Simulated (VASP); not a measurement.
# NiCl4 (Cmmm) in VASP: settings compared

NiCl4 is run at these levels: PBE, LDA, PBEsol; tasks: single point.

Program: VASP 6.6.1. These are calculated values, not measurements. Logs are shortened: lines on timing, memory, paths and dates and some standing lists are left out, and cuts for length are marked.

### 1 The cell of the first run

It takes space group Cmmm (No. 65, orthorhombic). The conventional cell has a = 7.937 Å, b = 8.334 Å, c = 3.563 Å, α = 90.00°, β = 90.00°, γ = 90.00°. Within 3.3 Å of Cl (site symmetry m2m) lie 2 Ni at 2.38 Å and 5 Cl at 3.16 to 3.28 Å. Within 3.0 Å of Cl (site symmetry 2mm) lie 1 Ni at 2.26 Å. Within 3.0 Å of Ni (site symmetry mmm) lie 6 Cl at 2.26 to 2.38 Å.

### 2 Single point, PBE

File INCAR:

```
  PREC = Accurate
  ENCUT = 520
  EDIFF = 1E-6
  ISMEAR = -1
  SIGMA = 0.1
  LREAL = False
  LASPH = True
  NELM = 60
  ALGO = Normal
  ISIF = 2
  LWAVE = False
  LCHARG = False
  GGA = PE
  NBANDS = 27
```

File KPOINTS:

```
Automatic mesh
0
Gamma
  3 3 5
```

File POSCAR:

```
NiCl4
1.0
    3.9683770000      4.1670710000      0.0000000000
    3.9683770000     -4.1670710000      0.0000000000
    0.0000000000      0.0000000000     -3.5634810000
Cl Ni
4 1
Direct
    0.1894000000      0.8106000000      0.5000000000
    0.8106000000      0.1894000000      0.5000000000
    0.2852000000      0.2852000000      0.0000000000
    0.7148000000      0.7148000000      0.0000000000
    0.0000000000      0.0000000000      0.0000000000
```

Potentials or basis: VASP PAW PBE potentials, release 64 (Cl, Ni).

The run is started by

```console
$ cat potpaw_PBE.64/Cl/POTCAR potpaw_PBE.64/Ni/POTCAR > POTCAR
$ mpirun -np 1 vasp_std > vasp.out
```

OUTCAR:

```text
PREC = Accurate
   ENCUT = 520
   EDIFF = 1E-6
   ISMEAR = -1
   LREAL = False
   LASPH = True
   NELM = 60
   ISIF = 2
   GGA = PE

 ion  position               nearest neighbor table
   1  0.189  0.811  0.500-   5 2.38   5 2.38
   2  0.811  0.189  0.500-   5 2.38   5 2.38
   3  0.285  0.285  0.000-   5 2.26
   4  0.715  0.715  0.000-   5 2.26
   5  0.000  0.000  0.000-   3 2.26   4 2.26   1 2.38   2 2.38   1 2.38   2 2.38

  LATTYP: Found a base centered orthorhombic cell.
 ALAT       =     7.9367540000
 B/A-ratio  =     1.0500693357
 C/A-ratio  =     0.4489846857

  Lattice vectors:

 A1 = (   3.9683770000,   4.1670710000,   0.0000000000)
 A2 = (   3.9683770000,  -4.1670710000,   0.0000000000)
 A3 = (   0.0000000000,   0.0000000000,  -3.5634810000)

Analysis of symmetry for initial positions (statically):
=====================================================================
 Subroutine PRICEL returns:
 Original cell was already a primitive cell.

 Routine SETGRP: Setting up the symmetry group for a
 base centered orthorhombic supercell.

 Subroutine GETGRP returns: Found  8 space group operations
 (whereof  8 operations were pure point group operations)
 out of a pool of  8 trial point group operations.

The static configuration has the point symmetry D_2h.

Analysis of symmetry for dynamics (positions and initial velocities):
=====================================================================
 Subroutine PRICEL returns:
 Original cell was already a primitive cell.

 Routine SETGRP: Setting up the symmetry group for a
 base centered orthorhombic supercell.

 Subroutine GETGRP returns: Found  8 space group operations
 (whereof  8 operations were pure point group operations)
 out of a pool of  8 trial point group operations.

The dynamic configuration has the point symmetry D_2h.

 Subroutine INISYM returns: Found  8 space group operations
 (whereof  8 operations are pure point group operations),
 and found     1 'primitive' translations

----------------------------------------------------------------------------------------

                                     Primitive cell

  volume of cell :     117.8551

  direct lattice vectors                    reciprocal lattice vectors
     3.968377000  4.167071000  0.000000000     0.125996094  0.119988356  0.000000000
     3.968377000 -4.167071000  0.000000000     0.125996094 -0.119988356  0.000000000
     0.000000000  0.000000000 -3.563481000     0.000000000  0.000000000 -0.280624479

  length of vectors
     5.754345900  5.754345900  3.563481000     0.173989141  0.173989141  0.280624479

  position of ions in fractional coordinates (direct lattice)
     0.189400000  0.810600000  0.500000000
     0.810600000  0.189400000  0.500000000
     0.285200000  0.285200000  0.000000000
     0.714800000  0.714800000  0.000000000
     0.000000000  0.000000000  0.000000000

  ion indices of the primitive-cell ions
   primitive index   ion index
                 1           1
                 2           2
                 3           3
                 4           4
                 5           5

----------------------------------------------------------------------------------------

 KPOINTS: Automatic mesh

Automatic generation of k-mesh.
 Grid dimensions read from file:
 generate k-points for:    3    3    5

 Generating k-lattice:

  Cartesian coordinates                     Fractional coordinates (reciprocal lattice)
     0.041998698  0.039996119  0.000000000     0.333333333  0.000000000  0.000000000
     0.041998698 -0.039996119  0.000000000     0.000000000  0.333333333  0.000000000
     0.000000000  0.000000000 -0.056124896     0.000000000  0.000000000  0.200000000

  Length of vectors
     0.057996380  0.057996380  0.056124896

  Shift w.r.t. Gamma in fractional coordinates (k-lattice)
     0.000000000  0.000000000  0.000000000

 Subroutine IBZKPT returns following result:
 ===========================================

 Found     12 irreducible k-points:

 Following reciprocal coordinates:
            Coordinates               Weight
  0.000000  0.000000  0.000000      1.000000
  0.333333  0.000000  0.000000      4.000000
  0.333333  0.333333  0.000000      2.000000
 -0.333333  0.333333  0.000000      2.000000
  0.000000  0.000000  0.200000      2.000000
  0.333333  0.000000  0.200000      8.000000
  0.333333  0.333333  0.200000      4.000000
 -0.333333  0.333333  0.200000      4.000000
  0.000000  0.000000  0.400000      2.000000
  0.333333  0.000000  0.400000      8.000000
  0.333333  0.333333  0.400000      4.000000
 -0.333333  0.333333  0.400000      4.000000
   k-points           NKPTS =     12   k-points in BZ     NKDIM =     12   number of bands    NBANDS=     27
   number of dos      NEDOS =    301   number of ions     NIONS =      5
   total plane-waves  NPLWV =  64512
   dimension x,y,z NGX =    48 NGY =   48 NGZ =   28
   dimension x,y,z NGXF=    96 NGYF=   96 NGZF=   56
   ions per type =               4   1
   NGX,Y,Z   is equivalent  to a cutoff of  13.87, 13.87, 13.06 a.u.
   NGXF,Y,Z  is equivalent  to a cutoff of  27.73, 27.73, 26.13 a.u.
 SYSTEM =  unknown system
   PREC   = accura    normal or accurate (medium, high low for compatibility)
   ISTART =      0    job   : 0-new  1-cont  2-samecut
   ICHARG =      2    charge: 1-file 2-atom 10-const
   ISPIN  =      1    spin polarized calculation?
   LNONCOLLINEAR =      F non collinear calculations
   LSORBIT =      F    spin-orbit coupling
   LASPH  =      T    aspherical Exc in radial PAW
   ENCUT  =  520.0 eV  38.22 Ry    6.18 a.u.  10.70 10.70  6.63*2*pi/ulx,y,z
   NELM   =     60;   NELMIN=  2; NELMDL= -5     # of ELM steps
   EDIFF  = 0.1E-05   stopping-criterion for ELM
   LREAL  =      F    real-space projection
   EDIFFG = 0.1E-04   stopping-criterion for IOM
   NSW    =      0    number of steps for IOM
   IBRION =     -1    ionic relax: 0-MD 1-quasi-New 2-CG
   NFREE  =      0    steps in history (QN), initial steepest desc. (CG)
   ISIF   =      2    stress and relaxation
   ISYM   =      2    0-nonsym 1-usesym 2-fastsym
   POTIM  = 0.5000    time-step for ionic-motion
   TEBEG  =    0.0;   TEEND  =   0.0 temperature during run
   PSTRESS=    0.0 pullay stress
   NELECT =      38.0000    total number of electrons
   NUPDOWN=      -1.0000    fix difference up-down
   EMIN   =  10.00;   EMAX   =-10.00  energy-range for DOS
   EFERMI =   0.00;   METHOD = LEGACY
   ISMEAR =    -1;   SIGMA  =   0.10  broadening in eV -4-tet -1-fermi 0-gaus
   EFERMI_NEDOS =   21; number of points for ismear=-14 and -15
   IALGO  =     38    algorithm
   IMIX   =      4    mixing-type and parameters
     AMIX     =   0.40;   BMIX     =  1.00
     AMIX_MAG =   1.60;   BMIX_MAG =  1.00
  volume/ion in A,a.u.               =      23.57       159.07
  Fermi-wavevector in a.u.,A,eV,Ry     =   1.122587  2.121381 17.146078  1.260201
  Thomas-Fermi vector in A             =   2.259248
   LORBIT       =      0    0 simple, 1 ext, 2 COOP (PROOUT), +10 PAW based schemes
   GGA     = PE    functional components
   LHFCALC =     F    Hartree Fock is set to
   AEXX    =    0.0000 exact exchange contribution
   IVDW    =     0    specifies the selected vdW correction
   LEPSILON=     F    determine dielectric tensor
   LRPA    =     F    only Hartree local field effects (RPA)
 non-spin polarized calculation
  energy-cutoff  :      520.00
  volume of cell :      117.86
 maximum number of plane-waves:      3201
 NGX is ok and might be reduce to    48
   NGX = 21   NGY = 21   NGZ = 13

 number of electron      38.0000017 magnetization

 Free energy of the ion-electron system (eV)
  ---------------------------------------------------
  ext. energy  EPLUGINS =         0.00000000
  ---------------------------------------------------
  free energy    TOTEN  =       -13.95965969 eV

  energy without entropy =      -13.77474329  energy(sigma->0) =      -13.86720149

 E-fermi :   0.6956     XC(G=0):  -8.7087

 val. band max:        0.6942272967   @ k =   0.0000   0.0000   0.0000
 cond. band min:       0.7020289224   @ k =  -0.3333   0.3333   0.2000
 fundamental gap:      0.0078016257
 Fermi energy:         0.6956143516

 k-point     1 :       0.0000    0.0000    0.0000
  band No.  band energies     occupation
      1     -14.2612      2.00000
      2     -13.4423      2.00000
      3     -12.7018      2.00000
      4     -12.6359      2.00000
      5      -4.1573      2.00000
      6      -2.9612      2.00000
[... 19 lines left out ...]
     26       9.9064      0.00000
     27      10.4870      0.00000

 k-point     2 :       0.3333    0.0000    0.0000
  band No.  band energies     occupation
      1     -14.1726      2.00000
      2     -13.4924      2.00000
      3     -12.7970      2.00000
      4     -12.6248      2.00000
      5      -3.8876      2.00000
      6      -2.9704      2.00000
[... 19 lines left out ...]
     26      10.8120      0.00000
     27      10.8931      0.00000

 k-point     3 :       0.3333    0.3333    0.0000
  band No.  band energies     occupation
      1     -14.0992      2.00000
      2     -13.4895      2.00000
      3     -12.8784      2.00000
      4     -12.6653      2.00000
      5      -3.6580      2.00000
      6      -3.0148      2.00000
[... 19 lines left out ...]
     26      11.1792      0.00000
     27      11.2468      0.00000

 k-point     4 :      -0.3333    0.3333    0.0000
  band No.  band energies     occupation
      1     -14.1009      2.00000
      2     -13.5065      2.00000
      3     -12.7739      2.00000
      4     -12.7477      2.00000
      5      -3.7076      2.00000
      6      -3.2386      2.00000
[... 19 lines left out ...]
     26      11.0361      0.00000
     27      11.0922      0.00000
[... 156 lines left out ...]
      4     -12.5879      2.00000
      5      -3.9400      2.00000
      6      -3.0848      2.00000
[... 19 lines left out ...]
     26      10.7260      0.00000
     27      11.1965      0.00000

 k-point    11 :       0.3333    0.3333    0.4000
  band No.  band energies     occupation
      1     -13.6638      2.00000
      2     -13.3419      2.00000
      3     -12.6952      2.00000
      4     -12.6166      2.00000
      5      -4.0511      2.00000
      6      -3.1956      2.00000
[... 19 lines left out ...]
     26      10.5619      0.00000
     27      11.0749      0.00000

 k-point    12 :      -0.3333    0.3333    0.4000
  band No.  band energies     occupation
      1     -13.6642      2.00000
      2     -13.3442      2.00000
      3     -12.7498      2.00000
      4     -12.5539      2.00000
      5      -4.1340      2.00000
      6      -3.2452      2.00000
[... 19 lines left out ...]
     26      10.5428      0.00000
     27      11.0282      0.00000

------------------------ aborting loop because EDIFF is reached ----------------------------------------

  FORCE on cell =-STRESS in cart. coord.  units (eV):
  Direction    XX          YY          ZZ          XY          YZ          ZX
  --------------------------------------------------------------------------------------
  -------------------------------------------------------------------------------------
  Total       -2.6616073     -1.6382789     -3.6991947      0.0000000      0.0000000      0.0000000
  in kB      -36.1831430    -22.2715347    -50.2885949      0.0000000      0.0000000      0.0000000
  external PRESSURE =     -36.2477575 kB  Pullay stress =       0.0000000 kB

 VOLUME and BASIS-vectors are now :
 -----------------------------------------------------------------------------
  energy-cutoff  :      520.00
  volume of cell :      117.86
      direct lattice vectors                 reciprocal lattice vectors
     3.968377000  4.167071000  0.000000000     0.125996094  0.119988356  0.000000000
     3.968377000 -4.167071000  0.000000000     0.125996094 -0.119988356  0.000000000
     0.000000000  0.000000000 -3.563481000     0.000000000  0.000000000 -0.280624479

 POSITION                                       TOTAL-FORCE (eV/Angst)
 -----------------------------------------------------------------------------------
      3.96838     -2.58858     -1.78174         0.000000     -0.670597     -0.000000
      3.96838      2.58858     -1.78174         0.000000      0.670597      0.000000
      2.26356      0.00000      0.00000        -0.594837      0.000000      0.000000
      5.67319      0.00000      0.00000         0.594837      0.000000      0.000000
      0.00000      0.00000      0.00000         0.000000      0.000000      0.000000
 -----------------------------------------------------------------------------------
    total drift:                               -0.000000      0.000000      0.000000

  FREE ENERGIE OF THE ION-ELECTRON SYSTEM (eV)
  ---------------------------------------------------
  free  energy   TOTEN  =       -13.9596596891 eV

  energy  without entropy=      -13.7747432870  energy(sigma->0) =      -13.86720149
```

Run time: 1.8 min. Hardware: 1 thread of Intel Xeon 8259CL, shared host; peak memory 0.24 GiB.

What came out:

```
Free energy            : -13.9597 eV
Pressure               : -3.6 GPa
Largest force          : 0.671 eV/Å
Band gap on the k mesh : zero (bands 19 and 20 overlap by 0.05 eV)
```

Forces on the atoms (eV/Å):
```
Cl   0.000 -0.671  0.000
Cl   0.000  0.671  0.000
Cl  -0.595  0.000  0.000
Cl   0.595  0.000  0.000
Ni   0.000  0.000  0.000
```

Caveat: the k points lie up to 0.36 Å⁻¹ apart; the run has no spin polarisation; semilocal functionals often make such compounds metallic where correlation or magnetic order opens a gap, which also shifts bond lengths. With open d or f shells a metallic result of PBE can be an artefact of self-interaction; +U or a hybrid may open a gap.

(Continued in part 2 of 2.)

The gap in the log of VASP goes by the Fermi energy; the results here count the filled bands.